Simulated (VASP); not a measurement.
A run of VASP 6.6.1 is set up as follows.

The input INCAR:

```
SYSTEM = Hf7S
PREC = Accurate
ENCUT = 500
EDIFF = 1E-6
ISMEAR = 0
SIGMA = 0.2
LREAL = .FALSE.
LASPH = .TRUE.
NELM = 120
ALGO = Normal
ISIF = 2
LWAVE = .FALSE.
LCHARG = .FALSE.
GGA = PE
NBANDS = 48
GGA_COMPAT = .FALSE.
```

The input KPOINTS:

```
regular mesh
0
G
  3 3 3
  0 0 0
```

Contents of POSCAR:

```
Hf7S
1.0
    0.0000000000      4.3967449068      4.3967449068
    4.3967449068      0.0000000000      4.3967449068
    4.3967449068      4.3967449068      0.0000000000
Hf S
7 1
Direct
    0.0000000000      0.5000000000      0.5000000000
    0.5000000000      0.5000000000      0.0000000000
    0.5000000000      0.0000000000      0.5000000000
    0.5000000000      0.0000000000      0.0000000000
    0.0000000000      0.5000000000      0.0000000000
    0.5000000000      0.5000000000      0.5000000000
    0.0000000000      0.0000000000      0.5000000000
    0.0000000000      0.0000000000      0.0000000000
```

Potentials or basis: VASP PAW PBE potentials, release 64 (Hf_pv, S).

Run with:

```sh
$ cat potpaw_PBE.64/Hf_pv/POTCAR potpaw_PBE.64/S/POTCAR > POTCAR
$ mpirun -np 1 vasp_std > vasp.out
```

Task: Predict the band gap on the k mesh.

Result: Zero (bands 38 and 39 overlap by 1.18 eV).

Task: Estimate the pressure.

Result: -0.9 GPa.

Caveat: the k points lie up to 0.41 Å⁻¹ apart, too coarse for converged energies and pressures of a metal; spin-orbit coupling is left out, which moves the levels of the heavy elements.

Time and hardware: the PBE single point behind this (8 atoms in its input) needed 58 s on one MPI rank of AMD EPYC (Zen 3). The host was shared with other jobs.
